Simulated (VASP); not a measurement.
# Pb (Fm-3m) in VASP: further runs, part 2 of 2

VASP 6.6.1. The steps go on from the part before.

## 5. Single point, PBE

File INCAR:

```
PREC = Accurate
ENCUT = 500
EDIFF = 1E-6
ISMEAR = -1
SIGMA = 0.15
LREAL = F
LASPH = T
NELM = 120
ALGO = Normal
ISIF = 2
LWAVE = F
LCHARG = T
GGA = PE
LELF = T
LVHAR = T
NBANDS = 13
GGA_COMPAT = F
```

File KPOINTS:

```
regular mesh
0
Gamma
  14 14 14
```

File POSCAR:

```
Pb
1.0
    0.0000000000      2.5209887154      2.5209887154
    2.5209887154      0.0000000000      2.5209887154
    2.5209887154      2.5209887154      0.0000000000
Pb
1
Direct
    0.0000000000      0.0000000000      0.0000000000
```

Potentials or basis: VASP PAW PBE potentials, release 64 (Pb_d).

Command:

```sh
cat potpaw_PBE.64/Pb_d/POTCAR > POTCAR
mpirun -np 1 vasp_std > vasp.out
```

OUTCAR:

```text
PREC = Accurate
   ENCUT = 500
   EDIFF = 1E-6
   ISMEAR = -1
   LREAL = F
   LASPH = T
   NELM = 120
   ISIF = 2
   GGA = PE

 ion  position               nearest neighbor table
   1  0.000  0.000  0.000-

  LATTYP: Found a face centered cubic cell.
 ALAT       =     5.0419774308

  Lattice vectors:

 A1 = (   0.0000000000,   2.5209887154,   2.5209887154)
 A2 = (   2.5209887154,   0.0000000000,   2.5209887154)
 A3 = (   2.5209887154,   2.5209887154,   0.0000000000)

Analysis of symmetry for initial positions (statically):
=====================================================================
 Subroutine PRICEL returns:
 Original cell was already a primitive cell.

 Routine SETGRP: Setting up the symmetry group for a
 face centered cubic supercell.

 Subroutine GETGRP returns: Found 48 space group operations
 (whereof 48 operations were pure point group operations)
 out of a pool of 48 trial point group operations.

The static configuration has the point symmetry O_h .

Analysis of symmetry for dynamics (positions and initial velocities):
=====================================================================
 Subroutine PRICEL returns:
[... 169 lines left out ...]
      6      -4.7128      2.00000
      7      13.6678      0.00000
      8      13.6678      0.00000
      9      13.6678      0.00000
     10      16.4024      0.00000
     11      17.3218      0.00000
     12      18.7662      0.00000
     13      18.7662      0.00000
[... 354 lines left out ...]
  band No.  band energies     occupation
      1     -10.3906      2.00000
      2     -10.3079      2.00000
      3     -10.2844      2.00000
      4     -10.2480      2.00000
      5     -10.1806      2.00000
      6      -3.3697      2.00000
      7       7.7934      0.00141
      8      11.1748      0.00000
      9      11.3578      0.00000
     10      14.9662      0.00000
     11      16.4627      0.00000
     12      19.8668      0.00000
     13      20.7632      0.00000

 [... further k-points ...]

------------------------ aborting loop because EDIFF is reached ----------------------------------------

  FORCE on cell =-STRESS in cart. coord.  units (eV):
  Direction    XX          YY          ZZ          XY          YZ          ZX
  --------------------------------------------------------------------------------------
  -------------------------------------------------------------------------------------
  Total       -0.0088795     -0.0088795     -0.0088795     -0.0000000      0.0000000     -0.0000000
  in kB       -0.4439723     -0.4439723     -0.4439723     -0.0000000      0.0000000     -0.0000000
  external PRESSURE =      -0.4439723 kB  Pullay stress =       0.0000000 kB

 VOLUME and BASIS-vectors are now :
 -----------------------------------------------------------------------------
  energy-cutoff  :      500.00
  volume of cell :       32.04
      direct lattice vectors                 reciprocal lattice vectors
     0.000000000  2.520988715  2.520988715    -0.198334882  0.198334882  0.198334882
     2.520988715  0.000000000  2.520988715     0.198334882 -0.198334882  0.198334882
     2.520988715  2.520988715  0.000000000     0.198334882  0.198334882 -0.198334882

 POSITION                                       TOTAL-FORCE (eV/Angst)
 -----------------------------------------------------------------------------------
      0.00000      0.00000      0.00000         0.000000      0.000000     -0.000000
 -----------------------------------------------------------------------------------
    total drift:                               -0.000000     -0.000000     -0.000000

  FREE ENERGIE OF THE ION-ELECTRON SYSTEM (eV)
  ---------------------------------------------------
  free  energy   TOTEN  =        -3.5855366283 eV

  energy  without entropy=       -3.5484376073  energy(sigma->0) =       -3.56698712
```

OSZICAR:

```text
N       E                     dE             d eps       ncg     rms          rms(c)
DAV:   1     0.104883151380E+03    0.10488E+03   -0.69820E+03  2747   0.121E+03
DAV:   2     0.152140781094E+01   -0.10336E+03   -0.10028E+03  2834   0.304E+02
DAV:   3    -0.346861530581E+01   -0.49900E+01   -0.49754E+01  3438   0.723E+01
DAV:   4    -0.358903847141E+01   -0.12042E+00   -0.12040E+00  3308   0.120E+01
DAV:   5    -0.359512095857E+01   -0.60825E-02   -0.60822E-02  3834   0.253E+00    0.480E-01
DAV:   6    -0.358720863699E+01    0.79123E-02   -0.12325E-02  3515   0.188E+00    0.246E-01
DAV:   7    -0.358553204339E+01    0.16766E-02   -0.53831E-03  3489   0.117E+00    0.899E-02
DAV:   8    -0.358553902467E+01   -0.69813E-05   -0.41883E-04  3467   0.327E-01    0.104E-02
DAV:   9    -0.358553710840E+01    0.19163E-05   -0.11642E-05  3724   0.573E-02    0.472E-03
DAV:  10    -0.358553662831E+01    0.48009E-06   -0.12366E-06  3063   0.119E-02
   1 F= -.35855366E+01 E0= -.35669871E+01  d E =-.370990E-01
```

stdout:

```text
POSCAR found type information on POSCAR Pb
 POSCAR found :  1 types and       1 ions
 scaLAPACK will be used
 LDA part: xc-table for (Slater+PW92), standard interpolation
 POSCAR, INCAR and KPOINTS ok, starting setup
 FFT: planning ... GRIDC
 FFT: planning ... GRID_SOFT
 FFT: planning ... GRID
 WAVECAR not read
 entering main loop
```

Run time: 28 s. Hardware: 1 thread of Intel Xeon 8481C, shared host; peak memory 0.18 GiB.

Results:

```yaml
Free_energy: -3.5855 eV
Pressure: 0.0 GPa
Band_gap_on_the_k_mesh: zero (bands 7 and 8 overlap by 8.43 eV)
```

Caveat: spin-orbit coupling is left out, which moves the levels of the heavy elements.

## 6. Overview

```csv
cell,k mesh,smearing,gap on the mesh (eV),pressure (GPa)
"a = 3.565 Å, angles 60.0°, 1 atom",16 × 16 × 16,fermi-dirac 0.15 eV,none,-0.1
"a = 3.529 Å, angles 60.0°, 1 atom",14 × 14 × 14,gaussian 0.1 eV,none,1.2
"a = 3.454 Å, angles 60.0°, 1 atom",14 × 14 × 14,gaussian 0.1 eV,none,4.6
"a = 3.565 Å, angles 60.0°, 1 atom",14 × 14 × 14,fermi-dirac 0.15 eV,none,0.0
```

Alike in all rows: task single point; level PBE; potentials or basis VASP PAW PBE potentials, release 64 (Pb_d); no spin polarisation; cutoff (eV) 500.

Caveats: spin-orbit coupling is left out, which moves the levels of the heavy elements; the cell stands under pressure (at least some runs).

Absolute energies hang on the potentials; compare differences alone.
